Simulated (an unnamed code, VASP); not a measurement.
**Two plane-wave programs on Ti**

```xyz
1
Lattice="0.0000 2.0279 2.0583 2.0279 0.0000 2.0583 2.0279 2.0279 0.0000" Properties=species:S:1:pos:R:3 pbc="T T T"
Ti    0.0000    0.0000    0.0000
```

Change from the starting cell: strain +0.0150 x Voigt [0, 0, 1, 0, 0, 0], atoms carried along.

Alike in both runs: task single point; functional PBEsol; k mesh 26 × 26 × 26; occupations gaussian, width 0.15 eV; no spin polarisation.

```csv
,VASP,unnamed code
version,VASP 6.6.1,unnamed code
potentials or method,"VASP PAW PBE potentials, release 64 (Ti_sv)","scalar-relativistic, plane waves, PAW"
plane-wave cutoff (eV),520,420
valence electrons in the cell,12,12
```

The unnamed code gave:

* gap on the k mesh at the Fermi level (eV): none
* pressure (GPa): -1.6
* traceless stress, the component that is largest in VASP (GPa): -0.35

**Question.** What did VASP give for the same quantities?

**Answer.** gap on the k mesh at the Fermi level (eV): none; pressure (GPa): -1.9; traceless stress, the component that is largest in VASP (GPa): -0.35.

VASP's potentials were made for PBE, not for PBEsol. A gap of «none» marks a metal or a gap that the smearing closes.

Run times:

|  | VASP | unnamed code |
| --- | --- | --- |
| wall time | not given | 40 s |
| run on | 1 core | 1 thread |
| processor | Intel Xeon 8259CL | Intel Xeon at 2.5 GHz (Skylake/Cascade Lake) |
| launch command | `mpirun -np 1 vasp_std > vasp.out` | `dft run input.yaml --threads 1 --pin off --max-ram 2560MiB --backend cpu --events-out ev --progress --plain --runs-dir out` |

Each time is that of a single run on a host shared with other jobs, which can slow it. A time includes anything else that the run computed. The unnamed code was a development build.
